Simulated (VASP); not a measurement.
A run of VASP 6.6.1 is set up as follows.

File POSCAR:

```
ZrN
1.0
    3.2429610874      0.0000000000      0.0000000000
   -1.6214805437      2.8084866852      0.0000000000
    0.0000000000      0.0000000000     23.6196665999
N Zr
3 3
Selective dynamics
Direct
    0.3333333333      0.6666666667      0.3598696012  F F F
    0.0000000000      0.0000000000      0.4719739202  F F F
    0.6666666667      0.3333333333      0.5840782393  T T T
    0.6666666667      0.3333333333      0.4159217607  F F F
    0.3333333333      0.6666666667      0.5280260798  T T T
    0.0000000000      0.0000000000      0.6401303988  T T T
```

Contents of INCAR.step1:

```
SYSTEM = ZrN
PREC = Accurate ; ENCUT = 580
ISMEAR = 0 ; SIGMA = 0.1
LREAL = .FALSE. ; LASPH = .TRUE.
NELM = 120 ; LDIPOL = .TRUE.
IDIPOL = 3 ; DIPOL = 0.5 0.5 0.500
GGA = PE ; ALGO = Normal
EDIFF = 1E-5 ; LWAVE = .TRUE.
LCHARG = .FALSE. ; GGA_COMPAT = .FALSE.
IBRION = 2 ; EDIFFG = -0.01
NELMIN = 4 ; NSW = 100
NELMDL = -8 ; KPAR = 4
```

Contents of INCAR.step2:

```
SYSTEM = ZrN
PREC = Accurate ; ENCUT = 580
EDIFF = 1E-7 ; ISMEAR = 0
SIGMA = 0.1 ; LREAL = .FALSE.
LASPH = .TRUE. ; NELM = 120
ALGO = Normal ; ISIF = 2
LWAVE = .FALSE. ; LCHARG = .FALSE.
LDIPOL = .TRUE. ; IDIPOL = 3
DIPOL = 0.5 0.5 0.500 ; METAGGA = R2SCAN
LMIXTAU = .TRUE. ; IBRION = 2
NSW = 90 ; EDIFFG = -0.03
ISTART = 1 ; GGA_COMPAT = .FALSE.
NELMIN = 4 ; KPAR = 4
```

File KPOINTS:

```
regular mesh
0
G
  9 9 1
  0 0 0
```

Potentials or basis: VASP PAW PBE potentials, release 64 (N, Zr_sv).

Launch:

```bash
$ cat potpaw_PBE.64/N/POTCAR potpaw_PBE.64/Zr_sv/POTCAR > POTCAR
$ cp INCAR.step1 INCAR
$ mpirun -np 4 vasp_std > vasp.out
$ cp INCAR.step2 INCAR
$ mpirun -np 4 vasp_std > vasp.out
```

Q: What does it give for the energy gained by relaxing?

A: 5.7 meV/atom.

Q: What does it give for the band gap on the k mesh?

A: Zero (an odd number of electrons rules out a gap without spin polarisation).

Step by step:
```tsv
step	energy change (eV)	largest force on free atoms (eV/Å)	pressure (GPa)
1	0.0000	1.1093	-2.27
2	-0.0335	0.1265	-2.00
3	-0.0337	0.0709	-2.02
4	-0.0340	0.0301	-1.99
5	-0.0340	0.0220	-1.98
```

Caveat: the PAW data sets were made with another functional, which shifts forces and pressure a little; an odd number of electrons without spin polarisation forces a metal; a magnetic or distorted state may lie lower.

Run time: a run of the r2SCAN relaxation behind this (6 atoms in its input) took 36 min (wall time) on 4 MPI ranks of AMD EPYC 7R43 (Zen 3). The host was shared, so the time is rough.
